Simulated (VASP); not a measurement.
InGaAs: single point with PBE+D3(BJ)

The system is InGaAs, a slab with vacuum.

```
CELL_PARAMETERS angstrom
4.33535 0.00000 0.00000
-2.16768 3.75453 0.00000
0.00000 0.00000 17.66953
ATOMIC_POSITIONS crystal
In 0.33333 0.66667 0.26427
As 0.66667 0.33333 0.22638
Ga 0.66667 0.33333 0.44481
```

| Quantity | Value |
| --- | --- |
| Program | VASP 6.6.1 |
| Task | single point |
| Functional | PBE |
| Dispersion | D3(BJ) |
| Potentials or basis | VASP PAW PBE potentials, release 64 (In_d, As, Ga_d) |
| Cutoff | 400 eV |
| k mesh | 6 × 6 × 1 |
| Occupations | gaussian, width 0.05 eV |
| Spin | collinear spin |
| Starting moments | [0.0, 0.0, 1.0] μB |

| Quantity | Value |
| --- | --- |
| Largest force | 0.734 eV/Å |
| Net moment | 0.00 μB per cell |
| Valence electrons inside the program's atomic spheres | In 11.41; As 2.75; Ga 11.34 |
| Dispersion energy per atom | -0.193 eV |

Forces on the atoms (eV/Å):
```
In   0.000  0.000  0.610
As   0.000  0.000  0.124
Ga   0.000  0.000 -0.734
```

Levels at points of the mesh, in eV from the Fermi level:
Spin up:
```
           k point  band 11  band 12  band 13  band 14  band 15  band 16  band 17  band 18  band 19  band 20
(0.00, 0.00, 0.00)   -11.23    -6.08    -3.06    -0.82    -0.82     0.01     0.57     3.04     3.35     3.35
(0.50, 0.00, 0.00)   -10.17    -5.81    -5.11    -2.06    -1.44    -0.72     1.11     1.74     2.10     2.38
```
Spin down:
```csv
k point,band 13,band 14,band 15,band 16,band 17,band 18
"(0.00, 0.00, 0.00)",-3.06,-0.82,-0.82,0.01,0.57,3.05
"(0.50, 0.00, 0.00)",-5.11,-2.06,-1.44,-0.72,1.11,1.74
```

It took 4.6 min on 1 thread of Intel Xeon 8259CL (shared host), peak memory 0.4 GiB.

Caveat: spin-orbit coupling is left out, which moves the levels of the heavy elements.
